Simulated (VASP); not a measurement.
# Pb3Se (Pm-3m) in VASP: relaxation of cell and atoms with PBE

Aim: the relaxation of cell and atoms of Pb3Se with PBE.

All numbers are computed with VASP 6.6.1; they aren't measurements. Logs are shortened: lines on timing, memory, paths and dates and some standing lists are left out, and cuts for length are marked.

## Step 1: The cell of the first run

The structure is cubic, space group Pm-3m (No. 221). Conventional cell: a = 5.819 Å, b = 5.819 Å, c = 5.819 Å, α = 90.00°, β = 90.00°, γ = 90.00°. Within 3.8 Å of Pb (site symmetry 4/mmm) lie 2 Se at 2.91 Å. Within 3.8 Å of Se (site symmetry m-3m) lie 6 Pb at 2.91 Å.

## Step 2: Relaxation of cell and atoms, PBE

File INCAR:

```
SYSTEM = Pb3Se
ALGO = Normal
EDIFF = 1E-7
EDIFFG = -0.01
ENCUT = 500
GGA = PE
GGA_COMPAT = .False.
IBRION = 2
ISIF = 3
ISMEAR = 0
LASPH = .True.
LCHARG = .False.
LREAL = .False.
LWAVE = .False.
NELM = 120
NELMIN = 4
NSW = 100
PREC = Accurate
SIGMA = 0.1
```

File KPOINTS:

```
k-points
0
Gamma
  8 8 8
  0 0 0
```

File POSCAR:

```
Pb3Se
1.0
    5.8194759576      0.0000000000      0.0000000000
    0.0000000000      5.8194759576      0.0000000000
    0.0000000000      0.0000000000      5.8194759576
Pb Se
3 1
Direct
    0.5000000000      0.0000000000      0.0000000000
    0.0000000000      0.5000000000      0.0000000000
    0.0000000000      0.0000000000      0.5000000000
    0.0000000000      0.0000000000      0.0000000000
```

Potentials or basis: VASP PAW PBE potentials, release 64 (Pb_d, Se).

Started as:

```console
cat potpaw_PBE.64/Pb_d/POTCAR potpaw_PBE.64/Se/POTCAR > POTCAR
mpirun -np 1 vasp_std > vasp.out
```

OUTCAR:

```text
SYSTEM = Pb3Se
   EDIFF = 1E-7
   EDIFFG = -0.01
   ENCUT = 500
   GGA = PE
   IBRION = 2
   ISIF = 3
   ISMEAR = 0
   LASPH = .True.
   LREAL = .False.
   NELM = 120
   NELMIN = 4
   NSW = 100
   PREC = Accurate

 ion  position               nearest neighbor table
   1  0.500  0.000  0.000-   4 2.91   4 2.91   2 4.11   3 4.11   2 4.11   2 4.11   3 4.11   3 4.11
                             3 4.11   2 4.11
   2  0.000  0.500  0.000-   4 2.91   4 2.91   1 4.11   3 4.11   1 4.11   3 4.11   3 4.11   3 4.11
                             1 4.11   1 4.11
   3  0.000  0.000  0.500-   4 2.91   4 2.91   1 4.11   1 4.11   2 4.11   2 4.11   2 4.11   2 4.11
                             1 4.11   1 4.11
   4  0.000  0.000  0.000-   1 2.91   2 2.91   3 2.91   3 2.91   2 2.91   1 2.91

  LATTYP: Found a simple cubic cell.
 ALAT       =     5.8194759576

  Lattice vectors:

 A1 = (   5.8194759576,   0.0000000000,   0.0000000000)
 A2 = (   0.0000000000,   5.8194759576,   0.0000000000)
 A3 = (   0.0000000000,   0.0000000000,   5.8194759576)

Analysis of symmetry for initial positions (statically):
=====================================================================
 Subroutine PRICEL returns:
 Original cell was already a primitive cell.

 Routine SETGRP: Setting up the symmetry group for a
 simple cubic supercell.

 Subroutine GETGRP returns: Found 48 space group operations
 (whereof 48 operations were pure point group operations)
 out of a pool of 48 trial point group operations.

The static configuration has the point symmetry O_h .

Analysis of symmetry for dynamics (positions and initial velocities):
=====================================================================
 Subroutine PRICEL returns:
 Original cell was already a primitive cell.

 Routine SETGRP: Setting up the symmetry group for a
 simple cubic supercell.

 Subroutine GETGRP returns: Found 48 space group operations
 (whereof 48 operations were pure point group operations)
 out of a pool of 48 trial point group operations.

The dynamic configuration has the point symmetry O_h .

 Subroutine INISYM returns: Found 48 space group operations
 (whereof 48 operations are pure point group operations),
 and found     1 'primitive' translations

----------------------------------------------------------------------------------------

                                     Primitive cell

  volume of cell :     197.0841
[... 88 lines left out ...]
   LNONCOLLINEAR =      F non collinear calculations
   LSORBIT =      F    spin-orbit coupling
   LASPH  =      T    aspherical Exc in radial PAW
   ENCUT  =  500.0 eV  36.75 Ry    6.06 a.u.  10.61 10.61 10.61*2*pi/ulx,y,z
   NELM   =    120;   NELMIN=  4; NELMDL= -5     # of ELM steps
   EDIFF  = 0.1E-06   stopping-criterion for ELM
   LREAL  =      F    real-space projection
   EDIFFG = -.1E-01   stopping-criterion for IOM
   NSW    =    100    number of steps for IOM
   IBRION =      2    ionic relax: 0-MD 1-quasi-New 2-CG
   NFREE  =      1    steps in history (QN), initial steepest desc. (CG)
   ISIF   =      3    stress and relaxation
   ISYM   =      2    0-nonsym 1-usesym 2-fastsym
   POTIM  = 0.5000    time-step for ionic-motion
   TEBEG  =    0.0;   TEEND  =   0.0 temperature during run
   PSTRESS=    0.0 pullay stress
   NELECT =      48.0000    total number of electrons
   NUPDOWN=      -1.0000    fix difference up-down
   EMIN   =  10.00;   EMAX   =-10.00  energy-range for DOS
   EFERMI =   0.00;   METHOD = LEGACY
   ISMEAR =     0;   SIGMA  =   0.10  broadening in eV -4-tet -1-fermi 0-gaus
   EFERMI_NEDOS =   21; number of points for ismear=-14 and -15
   IALGO  =     38    algorithm
   IMIX   =      4    mixing-type and parameters
     AMIX     =   0.40;   BMIX     =  1.00
     AMIX_MAG =   1.60;   BMIX_MAG =  1.00
  volume/ion in A,a.u.               =      49.27       332.50
  Fermi-wavevector in a.u.,A,eV,Ry     =   1.022362  1.931984 14.221137  1.045224
  Thomas-Fermi vector in A             =   2.156037
   LORBIT       =      0    0 simple, 1 ext, 2 COOP (PROOUT), +10 PAW based schemes
   GGA     = PE    functional components
   LHFCALC =     F    Hartree Fock is set to
   AEXX    =    0.0000 exact exchange contribution
   IVDW    =     0    specifies the selected vdW correction
   LEPSILON=     F    determine dielectric tensor
   LRPA    =     F    only Hartree local field effects (RPA)
 conjugate gradient relaxation of ions
 non-spin polarized calculation
 Gauss-broadening in eV      SIGMA  =   0.10
  energy-cutoff  :      500.00
  volume of cell :      197.08
 maximum number of plane-waves:      5056
   NGX = 21   NGY = 21   NGZ = 21

 number of electron      47.9999972 magnetization

 Free energy of the ion-electron system (eV)
  ---------------------------------------------------
  ext. energy  EPLUGINS =         0.00000000
  ---------------------------------------------------
  free energy    TOTEN  =       -12.65125481 eV

  energy without entropy =      -12.63606875  energy(sigma->0) =      -12.64366178

 E-fermi :   2.3762     XC(G=0):  -7.3915

 val. band max:        2.3735904676   @ k =   0.2500   0.2500   0.1250
 cond. band min:       2.3799010480   @ k =   0.5000   0.2500   0.1250
 fundamental gap:      0.0063105804
 Fermi energy:         2.3761639267

 k-point     1 :       0.0000    0.0000    0.0000
  band No.  band energies     occupation
      1     -15.1357      2.00000
      2     -14.9242      2.00000
      3     -14.9242      2.00000
      4     -14.9242      2.00000
      5     -14.8941      2.00000
      6     -14.8941      2.00000
[... 733 lines left out ...]
     27       3.6249      0.00000
     28       3.6760      0.00000

 [... further k-points ...]
[... 5 lines left out ...]
  --------------------------------------------------------------------------------------
  -------------------------------------------------------------------------------------
  Total       -0.0109244     -0.0109244     -0.0109244     -0.0000000     -0.0000000      0.0000000
  in kB       -0.0888085     -0.0888085     -0.0888085     -0.0000000     -0.0000000      0.0000000
  external PRESSURE =      -0.0888085 kB  Pullay stress =       0.0000000 kB

 VOLUME and BASIS-vectors are now :
 -----------------------------------------------------------------------------
  energy-cutoff  :      500.00
  volume of cell :      197.08
      direct lattice vectors                 reciprocal lattice vectors
     5.819475958  0.000000000  0.000000000     0.171836778  0.000000000  0.000000000
     0.000000000  5.819475958  0.000000000     0.000000000  0.171836778  0.000000000
     0.000000000  0.000000000  5.819475958     0.000000000  0.000000000  0.171836778

 POSITION                                       TOTAL-FORCE (eV/Angst)
 -----------------------------------------------------------------------------------
      2.90974      0.00000      0.00000         0.000000      0.000000      0.000000
      0.00000      2.90974      0.00000         0.000000      0.000000      0.000000
      0.00000      0.00000      2.90974         0.000000      0.000000      0.000000
      0.00000      0.00000      0.00000         0.000000      0.000000      0.000000
 -----------------------------------------------------------------------------------
    total drift:                                0.000000      0.000000     -0.000000

  FREE ENERGIE OF THE ION-ELECTRON SYSTEM (eV)
  ---------------------------------------------------
  free  energy   TOTEN  =       -12.6512548142 eV

  energy  without entropy=      -12.6360687490  energy(sigma->0) =      -12.64366178

 reached required accuracy - stopping structural energy minimisation
```

CONTCAR:

```text
Pb3Se
   1.00000000000000
     5.8194759575999999    0.0000000000000000    0.0000000000000000
     0.0000000000000000    5.8194759575999999    0.0000000000000000
     0.0000000000000000    0.0000000000000000    5.8194759575999999
  Pb              Se
     3     1
Direct
     0.5000000000000000    0.0000000000000000    0.0000000000000000
     0.0000000000000000    0.5000000000000000    0.0000000000000000
     0.0000000000000000    0.0000000000000000    0.5000000000000000
     0.0000000000000000    0.0000000000000000    0.0000000000000000

  0.00000000E+00  0.00000000E+00  0.00000000E+00
  0.00000000E+00  0.00000000E+00  0.00000000E+00
  0.00000000E+00  0.00000000E+00  0.00000000E+00
  0.00000000E+00  0.00000000E+00  0.00000000E+00
```

Wall time 2.9 min (1 thread of Oxide Virtual Turin-like, shared host); peak memory 0.32 GiB.

What came out:

```
Free energy             : -12.6513 eV
Pressure after relaxing : 0.0 GPa
Band gap on the k mesh  : zero (bands 24 and 25 overlap by 2.17 eV)
```

Final structure:
```
Pb Se
1.0
     5.81948    0.00000    0.00000
     0.00000    5.81948    0.00000
     0.00000    0.00000    5.81948
Pb Se
3 1
Direct
  0.50000 0.00000 0.00000
  0.00000 0.50000 0.00000
  0.00000 0.00000 0.50000
  0.00000 0.00000 0.00000
```

Levels at points of the mesh, in eV from the Fermi level:
```
           k point  band 20  band 21  band 22  band 23  band 24  band 25  band 26  band 27  band 28
(0.00, 0.00, 0.00)    -4.75    -4.75    -4.75     0.84     0.84     0.84     1.32     1.32     1.32
(0.50, 0.00, 0.00)    -4.59    -4.59    -1.44    -0.01     0.19     0.19     0.59     1.15     1.15
(0.50, 0.50, 0.00)    -4.43    -1.75    -1.28    -1.28     0.30     0.30     0.40     0.40     1.03
(0.50, 0.50, 0.50)    -1.61    -1.61    -1.61    -1.13    -1.13    -1.13     0.77     1.67     1.67
```

Caveat: the relaxation stopped at its first step, so nothing moved; spin-orbit coupling is left out, which moves the levels of the heavy elements.
